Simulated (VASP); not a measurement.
Here is a VASP 6.6.1 calculation.

The input INCAR:

```
  PREC = Accurate
  ENCUT = 1330
  EDIFF = 1E-7
  ISMEAR = 0
  SIGMA = 0.2
  LREAL = False
  LASPH = True
  NELM = 200
  ALGO = Normal
  ISIF = 3
  LWAVE = False
  LCHARG = False
  GGA = PE
  IBRION = 2
  NSW = 36
  EDIFFG = -0.08
  GGA_COMPAT = False
  NELMIN = 4
  LMAXMIX = 6
```

KPOINTS

```
Automatic mesh
0
Gamma
  5 5 1
```

Contents of POSCAR:

```
La6N
1.0
    3.6500000000      0.0000000000      0.0000000000
   -1.8250000000      3.1609927200      0.0000000000
    0.0000000000      0.0000000000     16.2000000000
La N
6 1
Direct
    0.3333333300      0.6666666700      0.4167000000
    0.6666666700      0.3333333300      0.5833000000
    0.3333333300      0.6666666700      0.0833000000
    0.6666666700      0.3333333300      0.9167000000
    0.0000000000      0.0000000000      0.7500000000
    0.0000000000      0.0000000000      0.2500000000
    0.0000000000      0.0000000000      0.0000000000
```

Potentials or basis: VASP PAW PBE potentials, release 64 (La, N_h).

Command:

```console
$ cat potpaw_PBE.64/La/POTCAR potpaw_PBE.64/N_h/POTCAR > POTCAR
$ mpirun -np 1 vasp_std > vasp.out
```

Predict the space group after relaxing (to 0.1 Å).

P-3m1 (No. 164).

What does it give for the relaxed volume?

32.71 Å³/atom.

Estimate the relaxed cell.

a = 3.763 Å, b = 3.763 Å, c = 18.673 Å, α = 90.00°, β = 90.00°, γ = 120.00°.

Forces on the atoms (eV/Å):
```
La   0.000  0.000  0.076
La   0.000  0.000 -0.076
La   0.000  0.000 -0.018
La   0.000  0.000  0.018
La   0.000  0.000  0.007
La   0.000  0.000 -0.007
N    0.000  0.000  0.000
```

Caveat: the k points lie up to 0.39 Å⁻¹ apart in the final cell, too coarse for converged energies and pressures of a metal; the volume moved by over 15 % at a fixed basis, so the end points are rough; the relaxation stopped at a loose force limit of 0.08 eV/Å, so its end isn't a converged minimum.

Run time: the PBE cell relaxation behind this (7 atoms in its input) took 52 min of wall time on one MPI rank of Intel Xeon 6975P-C (Granite Rapids). The host was shared, so the time is rough.
